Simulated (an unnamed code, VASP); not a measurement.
# Two plane-wave programs on SiO2

File INCAR:

```
SYSTEM = SiO2
ALGO = Normal ; EDIFF = 1E-8
ENCUT = 520 ; GGA = PE
ISIF = 2 ; ISMEAR = -1
LASPH = .TRUE. ; LCHARG = .FALSE.
LEFG = .TRUE. ; LREAL = .FALSE.
LWAVE = .FALSE. ; NBANDS = 44
NELM = 100 ; PREC = Accurate
SIGMA = 0.02
```

Contents of KPOINTS:

```
k-points
0
G
  6 6 5
  0 0 0
```

The input POSCAR:

```
SiO2
1.0
    4.9727000000      0.0000000000      0.0000000000
    0.0000000000      4.9727000000      0.0000000000
    0.0000000000      0.0000000000      6.9257000000
Si O
4 8
Direct
    0.3007000000      0.3007000000      0.0000000000
    0.1993000000      0.8007000000      0.2500000000
    0.6993000000      0.6993000000      0.5000000000
    0.8007000000      0.1993000000      0.7500000000
    0.2390000000      0.1041000000      0.1787000000
    0.3959000000      0.7390000000      0.4287000000
    0.7610000000      0.8959000000      0.6787000000
    0.6041000000      0.2610000000      0.9287000000
    0.7390000000      0.3959000000      0.5713000000
    0.8959000000      0.7610000000      0.3213000000
    0.2610000000      0.6041000000      0.0713000000
    0.1041000000      0.2390000000      0.8213000000
```

Input for the unnamed code:

```yaml
crystal:
  lattice:
    - [4.9727, 0.0, 0.0]
    - [0.0, 4.9727, 0.0]
    - [0.0, 0.0, 6.9257]
  atoms:
    - { symbol: Si, position: [0.3007, 0.3007, 0.0] }
    - { symbol: Si, position: [0.1993, 0.8007, 0.25] }
    - { symbol: Si, position: [0.6993, 0.6993, 0.5] }
    - { symbol: Si, position: [0.8007, 0.1993, 0.75] }
    - { symbol: O, position: [0.239, 0.1041, 0.1787] }
    - { symbol: O, position: [0.3959, 0.739, 0.4287] }
    - { symbol: O, position: [0.761, 0.8959, 0.6787] }
    - { symbol: O, position: [0.6041, 0.261, 0.9287] }
    - { symbol: O, position: [0.739, 0.3959, 0.5713] }
    - { symbol: O, position: [0.8959, 0.761, 0.3213] }
    - { symbol: O, position: [0.261, 0.6041, 0.0713] }
    - { symbol: O, position: [0.1041, 0.239, 0.8213] }
kpoints:
  mp_grid: { grid: [6, 6, 5] }
scf:
  occupations: { method: fermi_dirac, width: 0.02 }
hamiltonian:
  xc: pbe
  pseudopotentials: { kind: paw, frozen_core: stored }
output:
  forces: true
  stress: true
  populations: true
  efg: { quadrupole_moments_barn: { O: -0.02558 } }
  write_density: true
  write_potential: true
  elf: true
  volumetric_format: npy
```

Alike in both runs: task electric field gradients; functional PBE; k mesh 6 × 6 × 5; occupations fermi-dirac, width 0.02 eV; no spin polarisation.

|  | VASP | unnamed code |
| --- | --- | --- |
| version | VASP 6.6.1 | unnamed code |
| potentials or method | VASP PAW PBE potentials, release 64 (Si, O) | plane-wave PAW, scalar-relativistic |
| plane-wave cutoff (eV) | 520 | 420 |
| valence electrons in the cell | 64 | 64 |

|  | VASP | unnamed code | unnamed code less VASP |
| --- | --- | --- | --- |
| gap on the k mesh at the Fermi level (eV) | 5.80 | 5.79 | -0.002 |
| pressure (GPa) | 7.7 | 7.5 | -0.14 |
| traceless stress, the component that is largest in VASP (GPa) | -0.38 | -0.34 | +0.041 |
| rms of the force components (eV/Å) | 0.235 | 0.238 | +0.0032 |
| size of Vzz on the site where it differs most (V/Å²) | 86.5 | 94.0 | +7.55 |

Atom by atom the forces differ by 0.008 eV/Å (rms over components).

Cost of the runs:

- unnamed code: 3.7 s of wall time on 4 threads of an Intel Xeon 6975P-C (Granite Rapids), started by `dft run input.yaml --threads 4 --pin off --max-ram 8192MiB --backend cpu --events-out ev --progress --plain --runs-dir out`.

Each time is that of a single run on a host shared with other jobs, which can slow it. A time includes anything else that the run computed. The unnamed code was a development build.
